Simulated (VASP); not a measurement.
Here is a VASP 6.6.1 calculation.

Contents of INCAR:

```
SYSTEM = Ir
ALGO     = Normal         ! electronic algorithm
EDIFF    = 1E-6           ! SCF threshold, eV
ENCUT    = 500            ! plane-wave cutoff, eV
GGA      = PS             ! functional
GGA_COMPAT= .FALSE.      
ISIF     = 2              ! what is computed and relaxed
ISMEAR   = 0              ! smearing method
LASPH    = .TRUE.         ! aspherical terms in the spheres
LCHARG   = .TRUE.         ! write CHGCAR
LELF     = .TRUE.         ! ELF
LREAL    = .FALSE.        ! projectors in reciprocal space
LVHAR    = .TRUE.       
LWAVE    = .FALSE.        ! write WAVECAR
NBANDS   = 10             ! bands
NELM     = 120            ! most SCF steps
PREC     = Accurate       ! precision mode
SIGMA    = 0.1            ! smearing width, eV
```

The input KPOINTS:

```
k-points
0
G
  10 10 10
  0 0 0
```

The input POSCAR:

```
Ir
1.0
   -1.5378691421      1.5378691421      1.5378691421
    1.5378691421     -1.5378691421      1.5378691421
    1.5378691421      1.5378691421     -1.5378691421
Ir
1
Direct
    0.0000000000      0.0000000000      0.0000000000
```

Potentials or basis: VASP PAW PBE potentials, release 64 (Ir).

The run is started by

```console
$ cat potpaw_PBE.64/Ir/POTCAR > POTCAR
$ mpirun -np 1 vasp_std > vasp.out
```

Predict the pressure.

0.9 GPa.

What does it give for the band gap on the k mesh?

Zero (an odd number of electrons rules out a gap without spin polarisation).

Caveat: the PAW data sets were made with another functional, which shifts forces and pressure a little; spin-orbit coupling is left out, which moves the levels of the heavy elements.

Run time: the PBEsol single point behind this needed 4.2 s (wall time) on one MPI rank of Intel Xeon 8481C. The host was shared with other jobs, which can slow a run.
